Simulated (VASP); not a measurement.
# K in VASP: a series of runs

The runs below take K through single point, with PBEsol.

Everything below comes from runs of VASP 6.6.1. Logs are shortened: lines on timing, memory, paths and dates and some standing lists are left out, and cuts for length are marked.

### Step 1. The cell of the first run

Symmetry: P6_3/mmc, No. 194, hexagonal system. The conventional cell has a = 4.762 Å, b = 4.762 Å, c = 7.830 Å, α = 90.00°, β = 90.00°, γ = 120.00°.

This isn't the form of K at room conditions, which is bcc.

### Step 2. Single point, PBEsol

INCAR

```
SYSTEM = K
ALGO = Normal ; EDIFF = 1E-6
ENCUT = 520 ; GGA = PS
ISIF = 2 ; ISMEAR = -1
LASPH = .TRUE. ; LCHARG = .FALSE.
LREAL = .FALSE. ; LWAVE = .FALSE.
NBANDS = 16 ; NELM = 100
PREC = Accurate ; SIGMA = 0.1
```

KPOINTS

```
k-points
0
G
  9 9 5
  0 0 0
```

POSCAR

```
K
1.0
    4.7623960200      0.0000000000      0.0000000000
   -2.3811980100      4.1243559400      0.0000000000
    0.0000000000      0.0000000000      7.8299713200
K
2
Direct
    0.3333333333      0.6666666667      0.2500000000
    0.6666666667      0.3333333333      0.7500000000
```

Potentials or basis: VASP PAW PBE potentials, release 64 (K_sv).

Started as:

```
cat potpaw_PBE.64/K_sv/POTCAR > POTCAR
mpirun -np 1 vasp_std > vasp.out
```

OUTCAR:

```text
SYSTEM = K
   EDIFF = 1E-6
   ENCUT = 520
   GGA = PS
   ISIF = 2
   ISMEAR = -1
   LASPH = .TRUE.
   LREAL = .FALSE.
   NELM = 100
   PREC = Accurate

 ion  position               nearest neighbor table
   1  0.333  0.667  0.250-
   2  0.667  0.333  0.750-

  LATTYP: Found a hexagonal cell.
 ALAT       =     4.7623960200
 C/A-ratio  =     1.6441243624

  Lattice vectors:

 A1 = (   4.7623960200,   0.0000000000,   0.0000000000)
 A2 = (  -2.3811980100,   4.1243559400,   0.0000000000)
 A3 = (   0.0000000000,   0.0000000000,   7.8299713200)

Analysis of symmetry for initial positions (statically):
=====================================================================
 Subroutine PRICEL returns:
 Original cell was already a primitive cell.

 Routine SETGRP: Setting up the symmetry group for a
 hexagonal supercell.

 Subroutine GETGRP returns: Found 24 space group operations
 (whereof 12 operations were pure point group operations)
 out of a pool of 24 trial point group operations.

The static configuration has the point symmetry D_3d.
 The point group associated with its full space group is D_6h.

Analysis of symmetry for dynamics (positions and initial velocities):
=====================================================================
 Subroutine PRICEL returns:
 Original cell was already a primitive cell.

 Routine SETGRP: Setting up the symmetry group for a
 hexagonal supercell.

 Subroutine GETGRP returns: Found 24 space group operations
 (whereof 12 operations were pure point group operations)
 out of a pool of 24 trial point group operations.

The dynamic configuration has the point symmetry D_3d.
 The point group associated with its full space group is D_6h.

 Subroutine INISYM returns: Found 24 space group operations
 (whereof 12 operations are pure point group operations),
 and found     1 'primitive' translations

----------------------------------------------------------------------------------------

                                     Primitive cell

  volume of cell :     153.7949

  direct lattice vectors                    reciprocal lattice vectors
     4.762396020  0.000000000  0.000000000     0.209978338  0.121231050  0.000000000
    -2.381198010  4.124355940  0.000000000     0.000000000  0.242462099  0.000000000
     0.000000000  0.000000000  7.829971320     0.000000000  0.000000000  0.127714389

  length of vectors
     4.762396020  4.762396023  7.829971320     0.242462100  0.242462099  0.127714389

  position of ions in fractional coordinates (direct lattice)
     0.333333333  0.666666667  0.250000000
     0.666666667  0.333333333  0.750000000

  ion indices of the primitive-cell ions
   primitive index   ion index
                 1           1
                 2           2

----------------------------------------------------------------------------------------

 KPOINTS: k-points

Automatic generation of k-mesh.
 Grid dimensions read from file:
 generate k-points for:    9    9    5

 Generating k-lattice:

  Cartesian coordinates                     Fractional coordinates (reciprocal lattice)
     0.023330926  0.013470117  0.000000000     0.111111111  0.000000000  0.000000000
     0.000000000  0.026940233  0.000000000     0.000000000  0.111111111  0.000000000
     0.000000000  0.000000000  0.025542878     0.000000000  0.000000000  0.200000000

  Length of vectors
     0.026940233  0.026940233  0.025542878

  Shift w.r.t. Gamma in fractional coordinates (k-lattice)
     0.000000000  0.000000000  0.000000000

 Subroutine IBZKPT returns following result:
 ===========================================

 Found     36 irreducible k-points:

 Following reciprocal coordinates:
            Coordinates               Weight
  0.000000  0.000000  0.000000      1.000000
  0.111111 -0.000000  0.000000      6.000000
  0.222222 -0.000000  0.000000      6.000000
  0.333333 -0.000000  0.000000      6.000000
  0.444444 -0.000000  0.000000      6.000000
  0.111111  0.111111  0.000000      6.000000
[... 16 lines left out ...]
  0.333333  0.222222  0.200000     24.000000
  0.333333  0.333333  0.200000      4.000000
 [... further k-points ...]
   k-points           NKPTS =     36   k-points in BZ     NKDIM =     36   number of bands    NBANDS=     16
   number of dos      NEDOS =    301   number of ions     NIONS =      2
   total plane-waves  NPLWV =  77760
   dimension x,y,z NGX =    36 NGY =   36 NGZ =   60
   dimension x,y,z NGXF=    72 NGYF=   72 NGZF=  120
   ions per type =               2
   NGX,Y,Z   is equivalent  to a cutoff of  12.57, 12.57, 12.74 a.u.
   NGXF,Y,Z  is equivalent  to a cutoff of  25.13, 25.13, 25.48 a.u.
 SYSTEM =  K
   PREC   = accura    normal or accurate (medium, high low for compatibility)
   ISTART =      0    job   : 0-new  1-cont  2-samecut
   ICHARG =      2    charge: 1-file 2-atom 10-const
   ISPIN  =      1    spin polarized calculation?
   LNONCOLLINEAR =      F non collinear calculations
   LSORBIT =      F    spin-orbit coupling
   LASPH  =      T    aspherical Exc in radial PAW
   ENCUT  =  520.0 eV  38.22 Ry    6.18 a.u.   8.85  8.85 14.56*2*pi/ulx,y,z
   NELM   =    100;   NELMIN=  2; NELMDL= -5     # of ELM steps
   EDIFF  = 0.1E-05   stopping-criterion for ELM
   LREAL  =      F    real-space projection
   EDIFFG = 0.1E-04   stopping-criterion for IOM
   NSW    =      0    number of steps for IOM
   IBRION =     -1    ionic relax: 0-MD 1-quasi-New 2-CG
   NFREE  =      0    steps in history (QN), initial steepest desc. (CG)
   ISIF   =      2    stress and relaxation
   ISYM   =      2    0-nonsym 1-usesym 2-fastsym
   POTIM  = 0.5000    time-step for ionic-motion
   TEBEG  =    0.0;   TEEND  =   0.0 temperature during run
   PSTRESS=    0.0 pullay stress
   NELECT =      18.0000    total number of electrons
   NUPDOWN=      -1.0000    fix difference up-down
   EMIN   =  10.00;   EMAX   =-10.00  energy-range for DOS
   EFERMI =   0.00;   METHOD = LEGACY
   ISMEAR =    -1;   SIGMA  =   0.10  broadening in eV -4-tet -1-fermi 0-gaus
   EFERMI_NEDOS =   21; number of points for ismear=-14 and -15
   IALGO  =     38    algorithm
   IMIX   =      4    mixing-type and parameters
     AMIX     =   0.40;   BMIX     =  1.00
     AMIX_MAG =   1.60;   BMIX_MAG =  1.00
  volume/ion in A,a.u.               =      76.90       518.93
  Fermi-wavevector in a.u.,A,eV,Ry     =   0.800790  1.513273  8.724925  0.641264
  Thomas-Fermi vector in A             =   1.908153
   LORBIT       =      0    0 simple, 1 ext, 2 COOP (PROOUT), +10 PAW based schemes
   GGA     = PS    functional components
   LHFCALC =     F    Hartree Fock is set to
   AEXX    =    0.0000 exact exchange contribution
   IVDW    =     0    specifies the selected vdW correction
   LEPSILON=     F    determine dielectric tensor
   LRPA    =     F    only Hartree local field effects (RPA)
 non-spin polarized calculation
  energy-cutoff  :      520.00
  volume of cell :      153.79
 maximum number of plane-waves:      4165
 NGX is ok and might be reduce to    36
   NGX = 17   NGY = 17   NGZ = 29

 number of electron      18.0000001 magnetization

 Free energy of the ion-electron system (eV)
  ---------------------------------------------------
  ext. energy  EPLUGINS =         0.00000000
  ---------------------------------------------------
  free energy    TOTEN  =        -2.28563233 eV

  energy without entropy =       -2.23654576  energy(sigma->0) =       -2.26108905

 E-fermi :  -0.2521     XC(G=0):  -5.5862

 val. band max:       -0.2562468890   @ k =   0.2222  -0.0000   0.2000
 cond. band min:      -0.1927618315   @ k =   0.3333   0.2222   0.0000
 fundamental gap:      0.0634850575
 Fermi energy:        -0.2521257838

 k-point     1 :       0.0000    0.0000    0.0000
  band No.  band energies     occupation
      1     -32.2761      2.00000
      2     -32.2731      2.00000
      3     -15.8456      2.00000
      4     -15.7975      2.00000
      5     -15.7975      2.00000
      6     -15.7897      2.00000
[... 8 lines left out ...]
     15       4.1761      0.00000
     16       4.1761      0.00000

 k-point     2 :       0.1111   -0.0000    0.0000
  band No.  band energies     occupation
      1     -32.2758      2.00000
      2     -32.2730      2.00000
      3     -15.8434      2.00000
      4     -15.8026      2.00000
      5     -15.7991      2.00000
      6     -15.7950      2.00000
[... 8 lines left out ...]
     15       4.0821      0.00000
     16       4.3046      0.00000

 k-point     3 :       0.2222   -0.0000    0.0000
  band No.  band energies     occupation
      1     -32.2749      2.00000
      2     -32.2726      2.00000
      3     -15.8373      2.00000
      4     -15.8158      2.00000
      5     -15.8084      2.00000
      6     -15.8031      2.00000
[... 8 lines left out ...]
     15       4.0221      0.00000
     16       4.1494      0.00000

 k-point     4 :       0.3333   -0.0000    0.0000
  band No.  band energies     occupation
      1     -32.2739      2.00000
      2     -32.2722      2.00000
      3     -15.8311      2.00000
      4     -15.8291      2.00000
      5     -15.8232      2.00000
      6     -15.8075      2.00000
[... 8 lines left out ...]
     15       3.8823      0.00000
     16       4.2736      0.00000

 k-point     5 :       0.4444   -0.0000    0.0000
  band No.  band energies     occupation
      1     -32.2731      2.00000
      2     -32.2720      2.00000
      3     -15.8411      2.00000
      4     -15.8326      2.00000
      5     -15.8219      2.00000
      6     -15.8104      2.00000
[... 8 lines left out ...]
     15       3.7378      0.00000
     16       4.4952      0.00000

 k-point     6 :       0.1111    0.1111    0.0000
  band No.  band energies     occupation
      1     -32.2752      2.00000
      2     -32.2727      2.00000
      3     -15.8392      2.00000
      4     -15.8106      2.00000
      5     -15.8067      2.00000
      6     -15.7999      2.00000
[... 8 lines left out ...]
     15       4.0954      0.00000
     16       4.1083      0.00000

 k-point     7 :       0.2222    0.1111    0.0000
  band No.  band energies     occupation
      1     -32.2742      2.00000
      2     -32.2723      2.00000
      3     -15.8320      2.00000
      4     -15.8236      2.00000
      5     -15.8189      2.00000
      6     -15.8060      2.00000
[... 8 lines left out ...]
     15       3.7101      0.00000
     16       4.1872      0.00000

 k-point     8 :       0.3333    0.1111    0.0000
  band No.  band energies     occupation
      1     -32.2733      2.00000
      2     -32.2721      2.00000
      3     -15.8359      2.00000
      4     -15.8286      2.00000
      5     -15.8238      2.00000
      6     -15.8115      2.00000
[... 8 lines left out ...]
     15       3.4942      0.00000
     16       3.9797      0.00000

 k-point     9 :       0.4444    0.1111    0.0000
  band No.  band energies     occupation
      1     -32.2729      2.00000
      2     -32.2720      2.00000
      3     -15.8408      2.00000
      4     -15.8324      2.00000
      5     -15.8193      2.00000
      6     -15.8137      2.00000
[... 8 lines left out ...]
     15       3.4220      0.00000
     16       3.7624      0.00000
[... 172 lines left out ...]
 k-point    19 :       0.2222    0.1111    0.2000
  band No.  band energies     occupation
      1     -32.2741      2.00000
      2     -32.2725      2.00000
      3     -15.8332      2.00000
      4     -15.8219      2.00000
      5     -15.8174      2.00000
      6     -15.8061      2.00000
[... 8 lines left out ...]
     15       3.5763      0.00000
     16       4.2499      0.00000

 k-point    20 :       0.3333    0.1111    0.2000
  band No.  band energies     occupation
      1     -32.2732      2.00000
      2     -32.2722      2.00000
      3     -15.8388      2.00000
      4     -15.8319      2.00000
      5     -15.8180      2.00000
      6     -15.8104      2.00000
[... 8 lines left out ...]
     15       3.3901      0.00000
     16       4.1305      0.00000

 k-point    21 :       0.4444    0.1111    0.2000
  band No.  band energies     occupation
      1     -32.2728      2.00000
      2     -32.2721      2.00000
      3     -15.8428      2.00000
      4     -15.8356      2.00000
      5     -15.8168      2.00000
      6     -15.8107      2.00000
[... 8 lines left out ...]
     15       3.3661      0.00000
     16       3.9882      0.00000

 k-point    22 :       0.2222    0.2222    0.2000
  band No.  band energies     occupation
      1     -32.2733      2.00000
      2     -32.2722      2.00000
      3     -15.8337      2.00000
      4     -15.8309      2.00000
      5     -15.8168      2.00000
      6     -15.8133      2.00000
[... 8 lines left out ...]
     15       2.8257      0.00000
     16       4.2555      0.00000

 k-point    23 :       0.3333    0.2222    0.2000
  band No.  band energies     occupation
      1     -32.2727      2.00000
      2     -32.2721      2.00000
      3     -15.8371      2.00000
      4     -15.8322      2.00000
      5     -15.8213      2.00000
      6     -15.8130      2.00000
[... 8 lines left out ...]
     15       2.8936      0.00000
     16       3.9166      0.00000

 k-point    24 :       0.3333    0.3333    0.2000
  band No.  band energies     occupation
      1     -32.2723      2.00000
      2     -32.2723      2.00000
      3     -15.8313      2.00000
      4     -15.8295      2.00000
      5     -15.8295      2.00000
      6     -15.8181      2.00000
[... 8 lines left out ...]
     15       3.0642      0.00000
     16       4.0837      0.00000

 [... further k-points ...]
[... 5 lines left out ...]
  --------------------------------------------------------------------------------------
  -------------------------------------------------------------------------------------
  Total       -0.2477856     -0.2477856     -0.2344191      0.0000000      0.0000000      0.0000000
  in kB       -2.5813380     -2.5813381     -2.4420902      0.0000000      0.0000000      0.0000000
  external PRESSURE =      -2.5349221 kB  Pullay stress =       0.0000000 kB

 VOLUME and BASIS-vectors are now :
 -----------------------------------------------------------------------------
  energy-cutoff  :      520.00
  volume of cell :      153.79
      direct lattice vectors                 reciprocal lattice vectors
     4.762396020  0.000000000  0.000000000     0.209978338  0.121231050  0.000000000
    -2.381198010  4.124355940  0.000000000     0.000000000  0.242462099  0.000000000
     0.000000000  0.000000000  7.829971320     0.000000000  0.000000000  0.127714389

 POSITION                                       TOTAL-FORCE (eV/Angst)
 -----------------------------------------------------------------------------------
     -0.00000      2.74957      1.95749        -0.000000      0.000000     -0.000000
      2.38120      1.37479      5.87248         0.000000      0.000000      0.000000
 -----------------------------------------------------------------------------------
    total drift:                               -0.000000      0.000000     -0.000000

  FREE ENERGIE OF THE ION-ELECTRON SYSTEM (eV)
  ---------------------------------------------------
  free  energy   TOTEN  =        -2.2856323339 eV

  energy  without entropy=       -2.2365457612  energy(sigma->0) =       -2.26108905
```

It took 76 s on 1 thread of Intel Xeon 8259CL, shared host; peak memory 0.28 GiB.

Results:

| Quantity | Value |
| --- | --- |
| Free energy | -2.2856 eV |
| Pressure | -0.3 GPa |
| Band gap on the k mesh | zero (bands 9 and 10 overlap by 2.18 eV) |

Levels at points of the mesh, in eV from the Fermi level:
```tsv
k point	band 5	band 6	band 7	band 8	band 9	band 10	band 11	band 12	band 13	band 14
(0.00, 0.00, 0.00)	-15.55	-15.54	-15.54	-15.54	-2.10	0.29	0.51	4.05	4.05	4.09
```

Caveat: the PAW data sets were made with another functional, which shifts forces and pressure a little.

### Step 3. Single point, PBEsol

INCAR

```
SYSTEM = K
PREC = Accurate
ENCUT = 520
EDIFF = 1E-7
ISMEAR = -1
SIGMA = 0.1
LREAL = .False.
LASPH = .True.
NELM = 60
ALGO = Normal
ISIF = 2
LWAVE = .False.
LCHARG = .False.
GGA = PS
NBANDS = 16
```

KPOINTS

```
regular mesh
0
Gamma
  9 9 5
  0 0 0
```

POSCAR

```
K
1.0
    4.7623960200     -0.0793732670      0.0000000000
   -2.4499372757      4.1640425735      0.0000000000
    0.0000000000      0.0000000000      7.8299713200
K
2
Direct
    0.3333333333      0.6666666667      0.2500000000
    0.6666666667      0.3333333333      0.7500000000
```

Potentials or basis: VASP PAW PBE potentials, release 64 (K_sv).

Started as:

```
cat potpaw_PBE.64/K_sv/POTCAR > POTCAR
mpirun -np 1 vasp_std > vasp.out
```

It took 4 min on 1 thread of Intel Xeon 8259CL, shared host; peak memory 0.42 GiB.

It converged, with:

```yaml
Free_energy: -2.2848 eV
Pressure: -0.2 GPa
Largest_force: 0.007 eV/Å
Band_gap_on_the_k_mesh: zero (bands 9 and 10 overlap by 2.16 eV)
```

Forces on the atoms (eV/Å):
```
K    0.007  0.000  0.000
K   -0.007  0.000  0.000
```

Stress tensor (GPa, compression positive):
```
-0.26  0.06  0.00
 0.06 -0.25  0.00
 0.00  0.00 -0.24
```

Levels at points of the mesh, in eV from the Fermi level:
| k point | band 7 | band 8 | band 9 | band 10 | band 11 | band 12 |
| --- | --- | --- | --- | --- | --- | --- |
| (0.00, 0.00, 0.00) | -15.54 | -15.54 | -2.10 | 0.29 | 0.51 | 3.93 |

Caveat: the PAW data sets were made with another functional, which shifts forces and pressure a little.

The gap in the log of VASP goes by the Fermi energy; the results here count the filled bands.